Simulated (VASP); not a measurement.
A run of VASP 6.6.1:

POSCAR

```
GaN
1.0
   -3.1830984305      0.0000000000      0.0000000000
   -1.5915492152     -2.7566441035      0.0000000000
   -3.9787138831     -2.2971115315     10.3671924820
Ga N
4 4
Direct
    0.2035009832      0.2035009832      0.1558050524
   -0.2131490168     -0.2131490168      0.6558050524
   -0.0881406835     -0.0881406835      0.9058050524
    0.3285093165      0.3285093165      0.4058050524
   -0.3701343165     -0.3701343165      0.8441949476
    0.0465156835      0.0465156835      0.3441949476
    0.5881740168      0.5881740168      0.0941949476
    0.1715240168      0.1715240168      0.5941949476
```

File INCAR.step1:

```
SYSTEM = GaN
PREC = Accurate ; ENCUT = 520
ISMEAR = 0 ; SIGMA = 0.05
LREAL = .False. ; LASPH = .True.
NELM = 80 ; NBANDS = 46
GGA = PE ; ALGO = Normal
EDIFF = 1E-4 ; LWAVE = .True.
LCHARG = .False.
```

The input INCAR.step2:

```
SYSTEM = GaN
PREC = Accurate ; ENCUT = 520
EDIFF = 1E-6 ; ISMEAR = 0
SIGMA = 0.05 ; LREAL = .False.
LASPH = .True. ; NELM = 80
ALGO = Normal ; ISIF = 2
LWAVE = .False. ; LCHARG = .False.
METAGGA = R2SCAN ; LMIXTAU = .True.
NBANDS = 46 ; ISTART = 1
```

KPOINTS

```
Automatic mesh
0
Gamma
  10 10 3
  0 0 0
```

Potentials or basis: VASP PAW PBE potentials, release 64 (Ga_d, N).

Command:

```bash
$ cat potpaw_PBE.64/Ga_d/POTCAR potpaw_PBE.64/N/POTCAR > POTCAR
$ cp INCAR.step1 INCAR
$ mpirun -np 1 vasp_std > vasp.out
$ cp INCAR.step2 INCAR
$ mpirun -np 1 vasp_std > vasp.out
```

Hardware: 1 thread of Intel(R) Xeon(R) 6975P-C (Granite Rapids), on a shared host.

Estimate the wall time of this run.

It took 8.6 min on 1 thread of Intel(R) Xeon(R) 6975P-C (Granite Rapids) (shared host), peak memory 0.39 GiB. Counts: k points 86.
